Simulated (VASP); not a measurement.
# MoS2 (P6_3/mmc) in VASP: a series of runs

The runs below take MoS2 through single point, with PBEsol.

Everything below comes from runs of VASP 6.6.1. Logs are shortened: lines on timing, memory, paths and dates and some standing lists are left out, and cuts for length are marked.

## (1) The cell of the first run

It takes space group P6_3/mmc (No. 194, hexagonal). The conventional cell has a = 3.153 Å, b = 3.153 Å, c = 13.082 Å, α = 90.00°, β = 90.00°, γ = 120.00°. Mo (site symmetry -6m2) has 6 S at 2.44 Å and 6 Mo at 3.15 Å within 3.2 Å. S (site symmetry 3m) has 3 Mo at 2.44 Å and 7 S at 3.15 to 3.24 Å within 3.3 Å.

## (2) Single point, PBEsol (18.77 Å³/atom)

The input, INCAR:

```
ALGO = Normal
EDIFF = 1E-6
ENCUT = 520
GGA = PS
ISIF = 2
ISMEAR = 1
LASPH = T
LCHARG = T
LELF = T
LREAL = F
LVHAR = T
LWAVE = F
NBANDS = 35
NELM = 60
PREC = Accurate
SIGMA = 0.17
```

The input, KPOINTS:

```
k-points
0
Gamma
  12 12 4
```

The input, POSCAR:

```
MoS2
1.0
    3.1526316744      0.0000000000      0.0000000000
   -1.5763158372      2.7302591188      0.0000000000
    0.0000000000      0.0000000000     13.0818451330
Mo S
2 4
Direct
    0.3333333333      0.6666666667      0.2500000000
    0.6666666667      0.3333333333      0.7500000000
    0.3333333333      0.6666666667      0.6259932117
    0.6666666667      0.3333333333      0.1259932117
    0.3333333333      0.6666666667      0.8740067883
    0.6666666667      0.3333333333      0.3740067883
```

Potentials or basis: VASP PAW PBE potentials, release 64 (Mo_sv, S).

Launch:

```sh
$ cat potpaw_PBE.64/Mo_sv/POTCAR potpaw_PBE.64/S/POTCAR > POTCAR
$ mpirun -np 1 vasp_std > vasp.out
```

OUTCAR:

```text
EDIFF = 1E-6
   ENCUT = 520
   GGA = PS
   ISIF = 2
   ISMEAR = 1
   LASPH = T
   LREAL = F
   NELM = 60
   PREC = Accurate

 ion  position               nearest neighbor table
   1  0.333  0.667  0.250-   4 2.44   6 2.44   4 2.44   6 2.44   4 2.44   6 2.44
   2  0.667  0.333  0.750-   3 2.44   5 2.44   3 2.44   5 2.44   3 2.44   5 2.44
   3  0.333  0.667  0.626-   2 2.44   2 2.44   2 2.44
   4  0.667  0.333  0.126-   1 2.44   1 2.44   1 2.44
   5  0.333  0.667  0.874-   2 2.44   2 2.44   2 2.44
   6  0.667  0.333  0.374-   1 2.44   1 2.44   1 2.44

  LATTYP: Found a hexagonal cell.
 ALAT       =     3.1526316744
 C/A-ratio  =     4.1495000000

  Lattice vectors:

 A1 = (   3.1526316744,   0.0000000000,   0.0000000000)
 A2 = (  -1.5763158372,   2.7302591188,   0.0000000000)
 A3 = (   0.0000000000,   0.0000000000,  13.0818451330)

Analysis of symmetry for initial positions (statically):
=====================================================================
 Subroutine PRICEL returns:
 Original cell was already a primitive cell.

 Routine SETGRP: Setting up the symmetry group for a
 hexagonal supercell.

 Subroutine GETGRP returns: Found 24 space group operations
 (whereof 12 operations were pure point group operations)
 out of a pool of 24 trial point group operations.

The static configuration has the point symmetry D_3d.
 The point group associated with its full space group is D_6h.

Analysis of symmetry for dynamics (positions and initial velocities):
=====================================================================
 Subroutine PRICEL returns:
 Original cell was already a primitive cell.

 Routine SETGRP: Setting up the symmetry group for a
 hexagonal supercell.

 Subroutine GETGRP returns: Found 24 space group operations
 (whereof 12 operations were pure point group operations)
 out of a pool of 24 trial point group operations.

The dynamic configuration has the point symmetry D_3d.
 The point group associated with its full space group is D_6h.

 Subroutine INISYM returns: Found 24 space group operations
 (whereof 12 operations are pure point group operations),
 and found     1 'primitive' translations

----------------------------------------------------------------------------------------

                                     Primitive cell

  volume of cell :     112.6020

  direct lattice vectors                    reciprocal lattice vectors
     3.152631674  0.000000000  0.000000000     0.317195316  0.183132801  0.000000000
    -1.576315837  2.730259119  0.000000000     0.000000000  0.366265602  0.000000000
     0.000000000  0.000000000 13.081845133     0.000000000  0.000000000  0.076441816

  length of vectors
     3.152631674  3.152631674 13.081845133     0.366265602  0.366265602  0.076441816

  position of ions in fractional coordinates (direct lattice)
     0.333333333  0.666666667  0.250000000
     0.666666667  0.333333333  0.750000000
     0.333333333  0.666666667  0.625993212
     0.666666667  0.333333333  0.125993212
     0.333333333  0.666666667  0.874006788
     0.666666667  0.333333333  0.374006788

  ion indices of the primitive-cell ions
   primitive index   ion index
                 1           1
                 2           2
                 3           3
                 4           4
                 5           5
                 6           6

----------------------------------------------------------------------------------------

 KPOINTS: k-points

Automatic generation of k-mesh.
 Grid dimensions read from file:
 generate k-points for:   12   12    4

 Generating k-lattice:

  Cartesian coordinates                     Fractional coordinates (reciprocal lattice)
     0.026432943  0.015261067  0.000000000     0.083333333  0.000000000  0.000000000
     0.000000000  0.030522134  0.000000000     0.000000000  0.083333333  0.000000000
     0.000000000  0.000000000  0.019110454     0.000000000  0.000000000  0.250000000

  Length of vectors
     0.030522134  0.030522134  0.019110454

  Shift w.r.t. Gamma in fractional coordinates (k-lattice)
     0.000000000  0.000000000  0.000000000

 Subroutine IBZKPT returns following result:
 ===========================================

 Found     57 irreducible k-points:

 Following reciprocal coordinates:
            Coordinates               Weight
  0.000000  0.000000  0.000000      1.000000
  0.083333 -0.000000  0.000000      6.000000
  0.166667 -0.000000  0.000000      6.000000
  0.250000  0.000000  0.000000      6.000000
  0.333333 -0.000000  0.000000      6.000000
  0.416667 -0.000000  0.000000      6.000000
[... 16 lines left out ...]
  0.250000  0.000000  0.250000     12.000000
  0.333333 -0.000000  0.250000     12.000000
 [... further k-points ...]
   k-points           NKPTS =     57   k-points in BZ     NKDIM =     57   number of bands    NBANDS=     35
   number of dos      NEDOS =    301   number of ions     NIONS =      6
   total plane-waves  NPLWV =  56448
   dimension x,y,z NGX =    24 NGY =   24 NGZ =   98
   dimension x,y,z NGXF=    48 NGYF=   48 NGZF=  196
   ions per type =               2   4
   NGX,Y,Z   is equivalent  to a cutoff of  12.66, 12.66, 12.45 a.u.
   NGXF,Y,Z  is equivalent  to a cutoff of  25.31, 25.31, 24.91 a.u.
 SYSTEM =  unknown system
   PREC   = accura    normal or accurate (medium, high low for compatibility)
   ISTART =      0    job   : 0-new  1-cont  2-samecut
   ICHARG =      2    charge: 1-file 2-atom 10-const
   ISPIN  =      1    spin polarized calculation?
   LNONCOLLINEAR =      F non collinear calculations
   LSORBIT =      F    spin-orbit coupling
   LASPH  =      T    aspherical Exc in radial PAW
   ENCUT  =  520.0 eV  38.22 Ry    6.18 a.u.   5.86  5.86 24.32*2*pi/ulx,y,z
   NELM   =     60;   NELMIN=  2; NELMDL= -5     # of ELM steps
   EDIFF  = 0.1E-05   stopping-criterion for ELM
   LREAL  =      F    real-space projection
   EDIFFG = 0.1E-04   stopping-criterion for IOM
   NSW    =      0    number of steps for IOM
   IBRION =     -1    ionic relax: 0-MD 1-quasi-New 2-CG
   NFREE  =      0    steps in history (QN), initial steepest desc. (CG)
   ISIF   =      2    stress and relaxation
   ISYM   =      2    0-nonsym 1-usesym 2-fastsym
   POTIM  = 0.5000    time-step for ionic-motion
   TEBEG  =    0.0;   TEEND  =   0.0 temperature during run
   PSTRESS=    0.0 pullay stress
   NELECT =      52.0000    total number of electrons
   NUPDOWN=      -1.0000    fix difference up-down
   EMIN   =  10.00;   EMAX   =-10.00  energy-range for DOS
   EFERMI =   0.00;   METHOD = LEGACY
   ISMEAR =     1;   SIGMA  =   0.17  broadening in eV -4-tet -1-fermi 0-gaus
   EFERMI_NEDOS =   21; number of points for ismear=-14 and -15
   IALGO  =     38    algorithm
   IMIX   =      4    mixing-type and parameters
     AMIX     =   0.40;   BMIX     =  1.00
     AMIX_MAG =   1.60;   BMIX_MAG =  1.00
  volume/ion in A,a.u.               =      18.77       126.65
  Fermi-wavevector in a.u.,A,eV,Ry     =   1.265398  2.391256 21.786095  1.601233
  Thomas-Fermi vector in A             =   2.398654
   LORBIT       =      0    0 simple, 1 ext, 2 COOP (PROOUT), +10 PAW based schemes
   GGA     = PS    functional components
   LHFCALC =     F    Hartree Fock is set to
   AEXX    =    0.0000 exact exchange contribution
   IVDW    =     0    specifies the selected vdW correction
   LEPSILON=     F    determine dielectric tensor
   LRPA    =     F    only Hartree local field effects (RPA)
 non-spin polarized calculation
 Methfessel and Paxton  Order N= 1 SIGMA  =   0.17
  energy-cutoff  :      520.00
  volume of cell :      112.60
 maximum number of plane-waves:      3056
 NGX is ok and might be reduce to    24

 number of electron      52.0000003 magnetization

 Free energy of the ion-electron system (eV)
  ---------------------------------------------------
  ext. energy  EPLUGINS =         0.00000000
  ---------------------------------------------------
  free energy    TOTEN  =       -46.73624629 eV

  energy without entropy =      -46.73769456  energy(sigma->0) =      -46.73672905

 E-fermi :   6.3875     XC(G=0): -10.6894

 val. band max:        6.3297292169   @ k =   0.0000   0.0000   0.2500
 cond. band min:       6.3953762950   @ k =   0.0000   0.0000   0.0000
 fundamental gap:      0.0656470781
 Fermi energy:         6.3874633464

 k-point     1 :       0.0000    0.0000    0.0000
  band No.  band energies     occupation
      1     -54.6233      2.00000
      2     -54.6233      2.00000
      3     -28.8053      2.00000
      4     -28.8052      2.00000
      5     -28.5445      2.00000
      6     -28.5445      2.00000
[... 27 lines left out ...]
     34       9.1135     -0.00000
     35      12.3009      0.00000

 k-point     2 :       0.0833   -0.0000    0.0000
  band No.  band energies     occupation
      1     -54.6205      2.00000
      2     -54.6205      2.00000
      3     -28.8000      2.00000
      4     -28.8000      2.00000
      5     -28.5719      2.00000
      6     -28.5719      2.00000
[... 27 lines left out ...]
     34       9.1370     -0.00000
     35      12.7802      0.00000

 k-point     3 :       0.1667   -0.0000    0.0000
  band No.  band energies     occupation
      1     -54.6129      2.00000
      2     -54.6129      2.00000
      3     -28.7856      2.00000
      4     -28.7856      2.00000
      5     -28.6464      2.00000
      6     -28.6463      2.00000
[... 27 lines left out ...]
     34       9.5348     -0.00000
     35      13.5846      0.00000

 k-point     4 :       0.2500    0.0000    0.0000
  band No.  band energies     occupation
      1     -54.6024      2.00000
      2     -54.6024      2.00000
      3     -28.7658      2.00000
      4     -28.7658      2.00000
      5     -28.7466      2.00000
      6     -28.7466      2.00000
[... 27 lines left out ...]
     34       9.9328      0.00000
     35      13.8052      0.00000

 k-point     5 :       0.3333   -0.0000    0.0000
  band No.  band energies     occupation
      1     -54.5919      2.00000
      2     -54.5919      2.00000
      3     -28.8454      2.00000
      4     -28.8454      2.00000
      5     -28.7460      2.00000
      6     -28.7460      2.00000
[... 638 lines left out ...]
 k-point    22 :       0.1667   -0.0000    0.2500
  band No.  band energies     occupation
      1     -54.6129      2.00000
      2     -54.6129      2.00000
      3     -28.7856      2.00000
      4     -28.7856      2.00000
      5     -28.6463      2.00000
      6     -28.6463      2.00000
[... 27 lines left out ...]
     34       9.5236     -0.00000
     35      13.6597      0.00000

 k-point    23 :       0.2500    0.0000    0.2500
  band No.  band energies     occupation
      1     -54.6024      2.00000
      2     -54.6024      2.00000
      3     -28.7658      2.00000
      4     -28.7658      2.00000
      5     -28.7466      2.00000
      6     -28.7466      2.00000
[... 27 lines left out ...]
     34       9.9127      0.00000
     35      13.8300      0.00000

 k-point    24 :       0.3333   -0.0000    0.2500
  band No.  band energies     occupation
      1     -54.5919      2.00000
      2     -54.5919      2.00000
      3     -28.8454      2.00000
      4     -28.8454      2.00000
      5     -28.7460      2.00000
      6     -28.7460      2.00000
[... 27 lines left out ...]
     34      10.1850      0.00000
     35      13.3446      0.00000

 [... further k-points ...]

------------------------ aborting loop because EDIFF is reached ----------------------------------------

  FORCE on cell =-STRESS in cart. coord.  units (eV):
  Direction    XX          YY          ZZ          XY          YZ          ZX
  --------------------------------------------------------------------------------------
  -------------------------------------------------------------------------------------
  Total       -3.1943936     -3.1943936     -7.9455738     -0.0000000     -0.0000000      0.0000000
  in kB      -45.4519907    -45.4519907   -113.0549922     -0.0000000     -0.0000000      0.0000000
  external PRESSURE =     -67.9863245 kB  Pullay stress =       0.0000000 kB

 VOLUME and BASIS-vectors are now :
 -----------------------------------------------------------------------------
  energy-cutoff  :      520.00
  volume of cell :      112.60
      direct lattice vectors                 reciprocal lattice vectors
     3.152631674  0.000000000  0.000000000     0.317195316  0.183132801  0.000000000
    -1.576315837  2.730259119  0.000000000     0.000000000  0.366265602  0.000000000
     0.000000000  0.000000000 13.081845133     0.000000000  0.000000000  0.076441816

 POSITION                                       TOTAL-FORCE (eV/Angst)
 -----------------------------------------------------------------------------------
     -0.00000      1.82017      3.27046         0.000000     -0.000000     -0.000000
      1.57632      0.91009      9.81138        -0.000000      0.000000     -0.000000
     -0.00000      1.82017      8.18915        -0.000000      0.000000      1.169910
      1.57632      0.91009      1.64822         0.000000     -0.000000      1.169910
     -0.00000      1.82017     11.43362        -0.000000      0.000000     -1.169910
      1.57632      0.91009      4.89270         0.000000     -0.000000     -1.169910
 -----------------------------------------------------------------------------------
    total drift:                               -0.000000      0.000000     -0.000000

  FREE ENERGIE OF THE ION-ELECTRON SYSTEM (eV)
  ---------------------------------------------------
  free  energy   TOTEN  =       -46.7362462925 eV

  energy  without entropy=      -46.7376945640  energy(sigma->0) =      -46.73672905
```

Wall time 4.2 min (1 thread of Intel Xeon 8259CL, shared host); peak memory 0.3 GiB.

Results:

```yaml
Free_energy: -46.7362 eV
Pressure: -6.8 GPa
Largest_force: 1.170 eV/Å
Band_gap_on_the_k_mesh: 1.14 eV (least direct gap 1.81 eV)
```

Forces in eV/Å, atoms in the order of the input:
```
Mo   0.000  0.000  0.000
Mo   0.000  0.000  0.000
S    0.000  0.000  1.170
S    0.000  0.000  1.170
S    0.000  0.000 -1.170
S    0.000  0.000 -1.170
```

Levels at points of the mesh, in eV from the valence-band top:
```tsv
k point	band 24	band 25	band 26	band 27	band 28	band 29
(0.00, 0.00, 0.00)	-1.31	-0.95	0.00	2.54	2.54	2.56
(0.50, 0.00, 0.00)	-0.97	-0.94	-0.94	2.14	2.16	2.41
(0.00, 0.00, 0.50)	-1.47	-0.27	-0.27	2.55	2.55	2.55
(0.50, 0.00, 0.50)	-1.00	-0.95	-0.95	2.15	2.15	2.54
```

Caveat: the stress differs along the axes, from -11 to -5 GPa; the PAW data sets were made with another functional, which shifts forces and pressure a little; this functional lacks dispersion, which binds layers or chains, so the pressure and a relaxed spacing across them are unreliable. A k mesh can miss the band edges.

## (3) Single point, PBEsol (18.77 Å³/atom)

The input, INCAR:

```
SYSTEM = MoS2
PREC = Accurate
ENCUT = 520
EDIFF = 1E-6
ISMEAR = 1
SIGMA = 0.127
LREAL = .False.
LASPH = .True.
NELM = 100
ALGO = Normal
ISIF = 2
LWAVE = .False.
LCHARG = .True.
GGA = PS
LELF = .True.
LVHAR = .True.
NBANDS = 35
```

The input, KPOINTS:

```
Automatic mesh
0
Gamma
  12 12 4
  0 0 0
```

POSCAR, as its differences from that of step 2:

```diff
@@ -2,5 +2,5 @@
 1.0
-    3.1526316744      0.0000000000      0.0000000000
-   -1.5763158372      2.7302591188      0.0000000000
-    0.0000000000      0.0000000000     13.0818451330
+    3.0399594101      0.0000000000      0.0000000000
+   -1.5199797051      2.6326820756      0.0000000000
+    0.0000000000      0.0000000000     14.0695401418
 Mo S
```

Potentials or basis: VASP PAW PBE potentials, release 64 (Mo_sv, S).

Launch:

```sh
$ cat potpaw_PBE.64/Mo_sv/POTCAR potpaw_PBE.64/S/POTCAR > POTCAR
$ mpirun -np 1 vasp_std > vasp.out
```

OUTCAR:

```text
SYSTEM = MoS2
   PREC = Accurate
   ENCUT = 520
   EDIFF = 1E-6
   ISMEAR = 1
   LREAL = .False.
   LASPH = .True.
   NELM = 100
   ISIF = 2
   GGA = PS

 ion  position               nearest neighbor table
   1  0.333  0.667  0.250-   4 2.47   6 2.47   4 2.47   6 2.47   4 2.47   6 2.47
   2  0.667  0.333  0.750-   3 2.47   5 2.47   3 2.47   5 2.47   3 2.47   5 2.47
   3  0.333  0.667  0.626-   2 2.47   2 2.47   2 2.47
   4  0.667  0.333  0.126-   1 2.47   1 2.47   1 2.47
   5  0.333  0.667  0.874-   2 2.47   2 2.47   2 2.47
   6  0.667  0.333  0.374-   1 2.47   1 2.47   1 2.47

[... 1121 lines left out ...]
  -------------------------------------------------------------------------------------
  Total        0.9683968      0.9683968    -17.0949541     -0.0000000     -0.0000000      0.0000000
  in kB       13.7790036     13.7790036   -243.2385569     -0.0000000     -0.0000000      0.0000000
  external PRESSURE =     -71.8935166 kB  Pullay stress =       0.0000000 kB

 VOLUME and BASIS-vectors are now :
 -----------------------------------------------------------------------------
  energy-cutoff  :      520.00
  volume of cell :      112.60
      direct lattice vectors                 reciprocal lattice vectors
     3.039959410  0.000000000  0.000000000     0.328951761  0.189920388  0.000000000
    -1.519979705  2.632682076  0.000000000     0.000000000  0.379840775  0.000000000
     0.000000000  0.000000000 14.069540142     0.000000000  0.000000000  0.071075528

 POSITION                                       TOTAL-FORCE (eV/Angst)
 -----------------------------------------------------------------------------------
     -0.00000      1.75512      3.51739         0.000000      0.000000     -0.000000
      1.51998      0.87756     10.55216        -0.000000     -0.000000     -0.000000
     -0.00000      1.75512      8.80744         0.000000      0.000000      2.379916
      1.51998      0.87756      1.77267        -0.000000      0.000000      2.379916
     -0.00000      1.75512     12.29687         0.000000     -0.000000     -2.379916
      1.51998      0.87756      5.26210        -0.000000      0.000000     -2.379916
 -----------------------------------------------------------------------------------
    total drift:                               -0.000000      0.000000     -0.000000

  FREE ENERGIE OF THE ION-ELECTRON SYSTEM (eV)
  ---------------------------------------------------
  free  energy   TOTEN  =       -45.9122189892 eV

  energy  without entropy=      -45.9137033841  energy(sigma->0) =      -45.91271379
```

It took 5.2 min on 1 thread of Intel Xeon 8259CL, shared host; peak memory 0.31 GiB.

What came out:

```
Free energy            : -45.9122 eV
Pressure               : -7.2 GPa
Largest force          : 2.380 eV/Å
Band gap on the k mesh : 0.88 eV (least direct gap 1.51 eV)
```

Forces in eV/Å, atoms in the order of the input:
```
Mo   0.000  0.000  0.000
Mo   0.000  0.000  0.000
S    0.000  0.000  2.380
S    0.000  0.000  2.380
S    0.000  0.000 -2.380
S    0.000  0.000 -2.380
```

Levels at points of the mesh, in eV from the valence-band top:
| k point | band 22 | band 23 | band 24 | band 25 | band 26 | band 27 | band 28 | band 29 | band 30 | band 31 |
| --- | --- | --- | --- | --- | --- | --- | --- | --- | --- | --- |
| (0.00, 0.00, 0.00) | -0.70 | -0.60 | -0.60 | -0.59 | -0.59 | 2.84 | 2.84 | 2.89 | 2.89 | 2.98 |
| (0.50, 0.00, 0.00) | -2.48 | -0.96 | -0.90 | -0.37 | -0.29 | 2.54 | 2.83 | 2.83 | 2.84 | 3.13 |
| (0.00, 0.00, 0.50) | -0.94 | -0.60 | -0.60 | -0.60 | -0.60 | 2.86 | 2.86 | 2.86 | 2.86 | 2.99 |
| (0.50, 0.00, 0.50) | -2.49 | -0.93 | -0.93 | -0.33 | -0.33 | 2.68 | 2.68 | 2.84 | 2.84 | 3.41 |

Caveat: the stress differs along the axes, from -24 to 1 GPa; the PAW data sets were made with another functional, which shifts forces and pressure a little; this functional lacks dispersion, which binds layers or chains, so the pressure and a relaxed spacing across them are unreliable. Expect the measured gap to be larger: semilocal functionals such as PBEsol lack the derivative discontinuity.

The gap in the log of VASP goes by the Fermi energy; the results here count the filled bands.